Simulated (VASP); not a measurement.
Wanted: the native input for a VASP 6.6.1 run.

```yaml
Task: single point
Functional: PBE
Potentials_or_basis: VASP PAW PBE potentials, release 64 (Cs_sv, Hg, F)
Cutoff: 520 eV
k_mesh: 3 × 3 × 2
Occupations: fermi-dirac, width 0.1 eV
Spin: no spin polarisation
Dipole_correction: no
Further_INCAR_settings: ALGO = Normal; EDIFF = 1e-06; NBANDS = 48
```

The structure of Cs2Hg2F5 (a cell with a defect) lies in POSCAR:

```
Cs2Hg2F5
1.0
    4.6127240000      0.0000000000      0.0000000000
    0.0000000000      4.6127240000      0.0000000000
    0.0000000000      0.0000000000      9.2254480000
Cs Hg F
2 2 5
Direct
    0.0004834454     -0.0159246467      0.0104057819
    0.0004645845      0.0353075536      0.4829856501
    0.5004914666      0.5326314776      0.2536974898
    0.5004910331      0.4063423261      0.7478470422
    0.0004905995      0.5291981484      0.2702598291
    0.5004892987      0.0338290346      0.2533527911
    0.5004747737      0.5574337420      0.0006233844
    0.0004897323      0.3679303162      0.7588236365
    0.5004812774      0.8029693517      0.5965274532
```

These files were run (other wordings do the same):

INCAR

```
SYSTEM = Cs2Hg2F5
PREC = Accurate ; ENCUT = 520
EDIFF = 1E-6 ; ISMEAR = -1
SIGMA = 0.1 ; LREAL = .FALSE.
LASPH = .TRUE. ; NELM = 120
ALGO = Normal ; ISIF = 2
LWAVE = .FALSE. ; LCHARG = .FALSE.
GGA = PE ; NBANDS = 48
GGA_COMPAT = .FALSE.
```

KPOINTS

```
Automatic mesh
0
G
  3 3 2
  0 0 0
```

Potentials or basis: VASP PAW PBE potentials, release 64 (Cs_sv, Hg, F).

The run is started by

```sh
$ cat potpaw_PBE.64/Cs_sv/POTCAR potpaw_PBE.64/Hg/POTCAR potpaw_PBE.64/F/POTCAR > POTCAR
$ mpirun -np 1 vasp_std > vasp.out
```

Results of the run:

```yaml
Pressure: 3.2 GPa
Largest_force: 0.048 eV/Å
Band_gap_on_the_k_mesh: zero (an odd number of electrons rules out a gap without spin polarisation)
```

Caveat: the k points lie up to 0.45 Å⁻¹ apart, too coarse for converged energies and pressures of a metal; spin-orbit coupling is left out, which moves the levels of the heavy elements; an odd number of electrons without spin polarisation forces a metal; a magnetic or distorted state may lie lower.

Run time: 110 s on 1 thread of Intel Xeon 8481C, with other jobs on the host, peak memory 0.32 GiB.
